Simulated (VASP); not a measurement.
Crystal: Ba.

```
CELL_PARAMETERS angstrom
2.50500 2.50500 2.50500
-2.50500 2.50500 2.50500
-2.50500 -2.50500 2.50500
ATOMIC_POSITIONS crystal
Ba 0.00000 0.00000 0.00000
```

* Program: VASP 6.6.1
* Task: relaxation of cell and atoms
* Functional: PBEsol
* Potentials or basis: VASP PAW PBE potentials, release 64 (Ba_sv)
* Cutoff: 500 eV
* k mesh: 6 × 6 × 6
* Occupations: methfessel-paxton, width 0.05 eV
* Spin: no spin polarisation

At the start: pressure -0.5 GPa; volume 62.88 Å³/atom.

Problem. How do energy, volume and symmetry change on relaxing?

Solution. Over 3 steps the energy falls by 5.6 meV/atom and the volume is 59.24 Å³/atom (-5.8 %); space group Im-3m (No. 229, to 0.1 Å) before and after.

Step by step:
```tsv
step	energy change (eV)	largest force (eV/Å)	pressure (GPa)	volume (Å³)
1	0.0000	0.0000	-0.46	62.88
2	-0.0038	0.0000	-0.28	61.26
3	-0.0056	0.0000	0.01	59.24
```

Final structure:
```cif
data_structure
_symmetry_space_group_name_H-M 'P 1'
_symmetry_Int_Tables_number 1
_cell_length_a 4.2536
_cell_length_b 4.2536
_cell_length_c 4.2536
_cell_angle_alpha 70.529
_cell_angle_beta 109.471
_cell_angle_gamma 70.529
_cell_volume 59.24
loop_
_atom_site_label
_atom_site_type_symbol
_atom_site_fract_x
_atom_site_fract_y
_atom_site_fract_z
_atom_site_occupancy
Ba1 Ba 0.00000 0.00000 0.00000 1
```

Caveat: the PAW data sets were made with another functional, which shifts forces and pressure a little.

Timing: the PBEsol cell relaxation behind this took 14 s (wall time) on one MPI rank of Intel Xeon 8481C. The command was `mpirun -np 1 vasp_std > vasp.out`. The host was shared, so the time is rough.
